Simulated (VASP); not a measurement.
# BaSr3 in VASP: single point with PBE

Aim: the single point of BaSr3 with PBE.

Everything below comes from runs of VASP 6.6.1. Logs are shortened: lines on timing, memory, paths and dates and some standing lists are left out, and cuts for length are marked.

## Step 1: The cell of the first run

The cell holds a slab with vacuum, 8 atoms: a = 6.213 Å, b = 6.213 Å, c = 27.232 Å, α = 90.00°, β = 90.00°, γ = 90.00°.

## Step 2: Single point, PBE

The input, INCAR:

```
ALGO = Normal ; DIPOL = 0.5 0.5 0.498
EDIFF = 1E-6 ; ENCUT = 400
GGA = PE ; GGA_COMPAT = False
IDIPOL = 3 ; ISIF = 2
ISMEAR = 0 ; LASPH = True
LCHARG = False ; LDIPOL = True
LREAL = False ; LWAVE = False
NBANDS = 50 ; NELM = 120
NELMDL = -8 ; PREC = Accurate
SIGMA = 0.1
```

The input, KPOINTS:

```
k-points
0
Gamma
  4 4 1
```

The input, POSCAR:

```
BaSr3
1.0
    6.2131873200      0.0000000000      0.0000000000
    0.0000000000      6.2131873200      0.0000000000
    0.0000000000      0.0000000000     27.2320103893
Sr Ba
6 2
Direct
    0.5000000000      0.0000000000      0.3304934109
    0.0000000000      0.5000000000      0.3304934109
    0.0000000000      0.0000000000      0.4434978003
    0.0000000000      0.5000000000      0.5544303026
    0.5000000000      0.0000000000      0.5544303026
    0.5000000000      0.5000000000      0.6589102831
    0.5000000000      0.5000000000      0.4434978003
    0.0000000000      0.0000000000      0.6671838068
```

Potentials or basis: VASP PAW PBE potentials, release 64 (Sr_sv, Ba_sv).

On the command line:

```bash
> cat potpaw_PBE.64/Sr_sv/POTCAR potpaw_PBE.64/Ba_sv/POTCAR > POTCAR
> mpirun -np 1 vasp_std > vasp.out
```

OUTCAR:

```text
EDIFF = 1E-6
   ENCUT = 400
   GGA = PE
   ISIF = 2
   ISMEAR = 0
   LASPH = True
   LREAL = False
   NELM = 120
   NELMDL = -8
   PREC = Accurate

 ion  position               nearest neighbor table
   1  0.500  0.000  0.330-   3 4.37   7 4.37   7 4.37   3 4.37   2 4.39   2 4.39   2 4.39   2 4.39

   2  0.000  0.500  0.330-   3 4.37   7 4.37   3 4.37   7 4.37   1 4.39   1 4.39   1 4.39   1 4.39

   3  0.000  0.000  0.443-   4 4.33   5 4.33   4 4.33   5 4.33   2 4.37   1 4.37   1 4.37   2 4.37
                             7 4.39   7 4.39   7 4.39   7 4.39
   4  0.000  0.500  0.554-   6 4.21   6 4.21   7 4.33   3 4.33   3 4.33   7 4.33   8 4.37   8 4.37
                             5 4.39   5 4.39   5 4.39   5 4.39
   5  0.500  0.000  0.554-   6 4.21   6 4.21   7 4.33   3 4.33   7 4.33   3 4.33   8 4.37   8 4.37
                             4 4.39   4 4.39   4 4.39   4 4.39
   6  0.500  0.500  0.659-   4 4.21   5 4.21   5 4.21   4 4.21   8 4.40   8 4.40   8 4.40   8 4.40

   7  0.500  0.500  0.443-   4 4.33   5 4.33   5 4.33   4 4.33   1 4.37   1 4.37   2 4.37   2 4.37
                             3 4.39   3 4.39   3 4.39   3 4.39
   8  0.000  0.000  0.667-   4 4.37   5 4.37   4 4.37   5 4.37   6 4.40   6 4.40   6 4.40   6 4.40

  LATTYP: Found a simple tetragonal cell.
 ALAT       =     6.2131873200
 C/A-ratio  =     4.3829372891

  Lattice vectors:

 A1 = (   6.2131873200,   0.0000000000,   0.0000000000)
 A2 = (   0.0000000000,   6.2131873200,   0.0000000000)
 A3 = (   0.0000000000,   0.0000000000,  27.2320103893)

Analysis of symmetry for initial positions (statically):
=====================================================================
 Subroutine PRICEL returns:
 Original cell was already a primitive cell.

 Routine SETGRP: Setting up the symmetry group for a
 simple tetragonal supercell.

 Subroutine GETGRP returns: Found  8 space group operations
 (whereof  8 operations were pure point group operations)
 out of a pool of 16 trial point group operations.

The static configuration has the point symmetry C_4v.

Analysis of symmetry for dynamics (positions and initial velocities):
=====================================================================
 Subroutine PRICEL returns:
 Original cell was already a primitive cell.

 Routine SETGRP: Setting up the symmetry group for a
 simple tetragonal supercell.

 Subroutine GETGRP returns: Found  8 space group operations
 (whereof  8 operations were pure point group operations)
 out of a pool of 16 trial point group operations.

The dynamic configuration has the point symmetry C_4v.

 Subroutine INISYM returns: Found  8 space group operations
 (whereof  8 operations are pure point group operations),
 and found     1 'primitive' translations

----------------------------------------------------------------------------------------

                                     Primitive cell

  volume of cell :    1051.2563

  direct lattice vectors                    reciprocal lattice vectors
     6.213187320  0.000000000  0.000000000     0.160947988  0.000000000  0.000000000
     0.000000000  6.213187320  0.000000000     0.000000000  0.160947988  0.000000000
     0.000000000  0.000000000 27.232010389     0.000000000  0.000000000  0.036721490

  length of vectors
     6.213187320  6.213187320 27.232010389     0.160947988  0.160947988  0.036721490

  position of ions in fractional coordinates (direct lattice)
     0.500000000  0.000000000  0.330493411
     0.000000000  0.500000000  0.330493411
     0.000000000  0.000000000  0.443497800
     0.000000000  0.500000000  0.554430303
     0.500000000  0.000000000  0.554430303
     0.500000000  0.500000000  0.658910283
     0.500000000  0.500000000  0.443497800
     0.000000000  0.000000000  0.667183807

  ion indices of the primitive-cell ions
   primitive index   ion index
                 1           1
                 2           2
                 3           3
                 4           4
                 5           5
                 6           6
                 7           7
                 8           8

----------------------------------------------------------------------------------------

 KPOINTS: k-points

Automatic generation of k-mesh.
 Grid dimensions read from file:
 generate k-points for:    4    4    1

 Generating k-lattice:

  Cartesian coordinates                     Fractional coordinates (reciprocal lattice)
     0.040236997  0.000000000  0.000000000     0.250000000  0.000000000  0.000000000
     0.000000000  0.040236997  0.000000000     0.000000000  0.250000000  0.000000000
     0.000000000  0.000000000  0.036721490     0.000000000  0.000000000  1.000000000

  Length of vectors
     0.040236997  0.040236997  0.036721490

  Shift w.r.t. Gamma in fractional coordinates (k-lattice)
     0.000000000  0.000000000  0.000000000

 Subroutine IBZKPT returns following result:
 ===========================================

 Found      6 irreducible k-points:

 Following reciprocal coordinates:
            Coordinates               Weight
  0.000000  0.000000  0.000000      1.000000
  0.250000  0.000000  0.000000      4.000000
  0.500000  0.000000  0.000000      2.000000
  0.250000  0.250000  0.000000      4.000000
  0.500000  0.250000  0.000000      4.000000
  0.500000  0.500000  0.000000      1.000000
   k-points           NKPTS =      6   k-points in BZ     NKDIM =      6   number of bands    NBANDS=     50
   number of dos      NEDOS =    301   number of ions     NIONS =      8
   total plane-waves  NPLWV = 317520
   dimension x,y,z NGX =    42 NGY =   42 NGZ =  180
   dimension x,y,z NGXF=    84 NGYF=   84 NGZF=  360
   ions per type =               6   2
   NGX,Y,Z   is equivalent  to a cutoff of  11.24, 11.24, 10.99 a.u.
   NGXF,Y,Z  is equivalent  to a cutoff of  22.48, 22.48, 21.98 a.u.
 SYSTEM =  unknown system
   PREC   = accura    normal or accurate (medium, high low for compatibility)
   ISTART =      0    job   : 0-new  1-cont  2-samecut
   ICHARG =      2    charge: 1-file 2-atom 10-const
   ISPIN  =      1    spin polarized calculation?
   LNONCOLLINEAR =      F non collinear calculations
   LSORBIT =      F    spin-orbit coupling
   LASPH  =      T    aspherical Exc in radial PAW
   ENCUT  =  400.0 eV  29.40 Ry    5.42 a.u.  10.13 10.13 44.41*2*pi/ulx,y,z
   NELM   =    120;   NELMIN=  2; NELMDL= -8     # of ELM steps
   EDIFF  = 0.1E-05   stopping-criterion for ELM
   LREAL  =      F    real-space projection
   EDIFFG = 0.1E-04   stopping-criterion for IOM
   NSW    =      0    number of steps for IOM
   IBRION =     -1    ionic relax: 0-MD 1-quasi-New 2-CG
   NFREE  =      0    steps in history (QN), initial steepest desc. (CG)
   ISIF   =      2    stress and relaxation
   ISYM   =      2    0-nonsym 1-usesym 2-fastsym
   POTIM  = 0.5000    time-step for ionic-motion
   TEBEG  =    0.0;   TEEND  =   0.0 temperature during run
   PSTRESS=    0.0 pullay stress
   NELECT =      80.0000    total number of electrons
   NUPDOWN=      -1.0000    fix difference up-down
   EMIN   =  10.00;   EMAX   =-10.00  energy-range for DOS
   EFERMI =   0.00;   METHOD = LEGACY
   ISMEAR =     0;   SIGMA  =   0.10  broadening in eV -4-tet -1-fermi 0-gaus
   EFERMI_NEDOS =   21; number of points for ismear=-14 and -15
   IALGO  =     38    algorithm
   IMIX   =      4    mixing-type and parameters
     AMIX     =   0.40;   BMIX     =  1.00
     AMIX_MAG =   1.60;   BMIX_MAG =  1.00
  volume/ion in A,a.u.               =     131.41       886.78
  Fermi-wavevector in a.u.,A,eV,Ry     =   0.693748  1.310994  6.548304  0.481287
  Thomas-Fermi vector in A             =   1.776049
   LORBIT       =      0    0 simple, 1 ext, 2 COOP (PROOUT), +10 PAW based schemes
   GGA     = PE    functional components
   LHFCALC =     F    Hartree Fock is set to
   AEXX    =    0.0000 exact exchange contribution
   IVDW    =     0    specifies the selected vdW correction
   LEPSILON=     F    determine dielectric tensor
   LRPA    =     F    only Hartree local field effects (RPA)
 non-spin polarized calculation
 Gauss-broadening in eV      SIGMA  =   0.10
  energy-cutoff  :      400.00
  volume of cell :     1051.26
 maximum number of plane-waves:     19128
 NGX is ok and might be reduce to    42
   NGX = 21   NGY = 21   NGZ = 89

 dipolmoment           0.000000      0.000000      0.001308 electrons x Angstroem

 number of electron      80.0000001 magnetization

 dipolmoment           0.000000      0.000000     -0.016563 electrons x Angstroem

 Free energy of the ion-electron system (eV)
  ---------------------------------------------------
  ext. energy  EPLUGINS =         0.00000000
  ---------------------------------------------------
  free energy    TOTEN  =       -12.04885688 eV

  energy without entropy =      -11.99915781  energy(sigma->0) =      -12.02400734

 E-fermi :  -0.5678     XC(G=0):  -3.8737

 val. band max:       -0.6137310248   @ k =   0.5000   0.0000   0.0000
 cond. band min:      -0.5485329794   @ k =   0.0000   0.0000   0.0000
 fundamental gap:      0.0651980454
 Fermi energy:        -0.5677561156

 k-point     1 :       0.0000    0.0000    0.0000
  band No.  band energies     occupation
      1     -37.8379      2.00000
      2     -37.8320      2.00000
      3     -37.6778      2.00000
      4     -37.2506      2.00000
      5     -37.1960      2.00000
      6     -37.1900      2.00000
[... 42 lines left out ...]
     49       0.3515      0.00000
     50       0.3515      0.00000

 k-point     2 :       0.2500    0.0000    0.0000
  band No.  band energies     occupation
      1     -37.8370      2.00000
      2     -37.8328      2.00000
      3     -37.6778      2.00000
      4     -37.2506      2.00000
      5     -37.1951      2.00000
      6     -37.1909      2.00000
[... 42 lines left out ...]
     49       0.1825      0.00000
     50       0.3223      0.00000

 k-point     3 :       0.5000    0.0000    0.0000
  band No.  band energies     occupation
      1     -37.8349      2.00000
      2     -37.8349      2.00000
      3     -37.6778      2.00000
      4     -37.2505      2.00000
      5     -37.1931      2.00000
      6     -37.1930      2.00000
[... 42 lines left out ...]
     49       0.3176      0.00000
     50       0.3195      0.00000

 k-point     4 :       0.2500    0.2500    0.0000
  band No.  band energies     occupation
      1     -37.8364      2.00000
      2     -37.8334      2.00000
      3     -37.6778      2.00000
      4     -37.2505      2.00000
      5     -37.1945      2.00000
      6     -37.1915      2.00000
[... 42 lines left out ...]
     49       0.3408      0.00000
     50       0.3783      0.00000

 k-point     5 :       0.5000    0.2500    0.0000
  band No.  band energies     occupation
      1     -37.8349      2.00000
      2     -37.8349      2.00000
      3     -37.6778      2.00000
      4     -37.2505      2.00000
      5     -37.1931      2.00000
      6     -37.1930      2.00000
[... 42 lines left out ...]
     49       0.4183      0.00000
     50       0.4488      0.00000

 k-point     6 :       0.5000    0.5000    0.0000
  band No.  band energies     occupation
      1     -37.8349      2.00000
      2     -37.8349      2.00000
      3     -37.6778      2.00000
      4     -37.2505      2.00000
      5     -37.1931      2.00000
      6     -37.1931      2.00000
[... 42 lines left out ...]
     49       0.4748      0.00000
     50       0.5074      0.00000

------------------------ aborting loop because EDIFF is reached ----------------------------------------

 vacuum level on the upper side and lower side of the slab       (xc-potential included)        -0.171        -0.102

  FORCE on cell =-STRESS in cart. coord.  units (eV):
  Direction    XX          YY          ZZ          XY          YZ          ZX
  --------------------------------------------------------------------------------------
  -------------------------------------------------------------------------------------
  Total       -1.7268311     -1.7268311     -0.6548966      0.0000000      0.0000000      0.0000000
  in kB       -2.6317938     -2.6317938     -0.9981015      0.0000000      0.0000000      0.0000000
  external PRESSURE =      -2.0872297 kB  Pullay stress =       0.0000000 kB

 VOLUME and BASIS-vectors are now :
 -----------------------------------------------------------------------------
  energy-cutoff  :      400.00
  volume of cell :     1051.26
      direct lattice vectors                 reciprocal lattice vectors
     6.213187320  0.000000000  0.000000000     0.160947988  0.000000000  0.000000000
     0.000000000  6.213187320  0.000000000     0.000000000  0.160947988  0.000000000
     0.000000000  0.000000000 27.232010389     0.000000000  0.000000000  0.036721490

 POSITION                                       TOTAL-FORCE (eV/Angst)
 -----------------------------------------------------------------------------------
      3.10659      0.00000      9.00000         0.000000      0.000000      0.092717
      0.00000      3.10659      9.00000         0.000000      0.000000      0.092717
      0.00000      0.00000     12.07734         0.000000      0.000000     -0.086535
      0.00000      3.10659     15.09825         0.000000      0.000000     -0.017515
      3.10659      0.00000     15.09825         0.000000      0.000000     -0.017515
      3.10659      3.10659     17.94345         0.000000     -0.000000      0.001527
      3.10659      3.10659     12.07734         0.000000      0.000000     -0.077778
      0.00000      0.00000     18.16876         0.000000      0.000000      0.012381
 -----------------------------------------------------------------------------------
    total drift:                                0.000000      0.000000      0.000080

  FREE ENERGIE OF THE ION-ELECTRON SYSTEM (eV)
  ---------------------------------------------------
  free  energy   TOTEN  =       -12.0488568751 eV

  energy  without entropy=      -11.9991578054  energy(sigma->0) =      -12.02400734

 vacuum level on the upper side and lower side of the slab         1.725         1.794
```

Wall time 17 min (1 thread of Intel Xeon 8481C, shared host); peak memory 0.72 GiB.

What came out:

| Property | Result |
| --- | --- |
| Free energy | -12.0489 eV |
| Largest force | 0.093 eV/Å |

Forces in eV/Å, atoms in the order of the input:
```
Sr   0.000  0.000  0.093
Sr   0.000  0.000  0.093
Sr   0.000  0.000 -0.087
Sr   0.000  0.000 -0.018
Sr   0.000  0.000 -0.018
Sr   0.000  0.000  0.002
Ba   0.000  0.000 -0.078
Ba   0.000  0.000  0.012
```

Caveat: spin-orbit coupling is left out, which moves the levels of the heavy elements.
